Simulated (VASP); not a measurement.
Here is a VASP 6.6.1 calculation.

File INCAR:

```
SYSTEM = AlN
PREC     = Accurate       ! precision mode
ENCUT    = 520            ! plane-wave cutoff, eV
EDIFF    = 1E-6           ! SCF threshold, eV
ISMEAR   = 0              ! smearing method
SIGMA    = 0.05           ! smearing width, eV
LREAL    = .FALSE.        ! projectors in reciprocal space
LASPH    = .TRUE.         ! aspherical terms in the spheres
NELM     = 120            ! most SCF steps
ALGO     = Normal         ! electronic algorithm
ISIF     = 2              ! what is computed and relaxed
LWAVE    = .FALSE.        ! write WAVECAR
LCHARG   = .FALSE.        ! write CHGCAR
LDIPOL   = .TRUE.       
IDIPOL   = 3            
DIPOL    = 0.5 0.5 0.381
GGA      = PE             ! functional
IVDW     = 12             ! dispersion correction
NBANDS   = 16             ! bands
GGA_COMPAT= .FALSE.      
NELMDL   = -8
```

KPOINTS

```
Automatic mesh
0
G
  9 9 1
  0 0 0
```

POSCAR

```
AlN
1.0
    3.1210850460      0.0000000000      0.0000000000
   -1.5605425230      2.7029389372      0.0000000000
    0.0000000000      0.0000000000     17.5000000000
Al N
2 2
Direct
    0.3333333333      0.6666666667      0.2571428571
    0.3333333333      1.0000000000      0.5057142857
    0.6666666667      0.3333333333      0.2571428571
    0.6666666667      0.6666666667      0.5057142857
```

Potentials or basis: VASP PAW PBE potentials, release 64 (Al, N).

Run with:

```sh
$ cat potpaw_PBE.64/Al/POTCAR potpaw_PBE.64/N/POTCAR > POTCAR
$ mpirun -np 1 vasp_std > vasp.out
```

Problem. Predict the largest force.

Solution. 0.083 eV/Å.

Problem. Predict the dispersion energy per atom.

Solution. -0.117 eV.

Problem. Estimate the band gap on the k mesh.

Solution. 2.49 eV (least direct gap 3.25 eV).

Forces in eV/Å, atoms in the order of the input:
```
Al   0.008 -0.002  0.083
Al   0.002  0.008 -0.083
N    0.000 -0.013  0.000
N   -0.011  0.007  0.000
```

Caveat: the cell differs from its parent crystal (layers slid over each other).

Timing: the PBE+D3(BJ) single point behind this (4 atoms in its input) needed 74 s on one MPI rank of Intel Xeon (Emerald Rapids). The host was shared, so the time is rough.
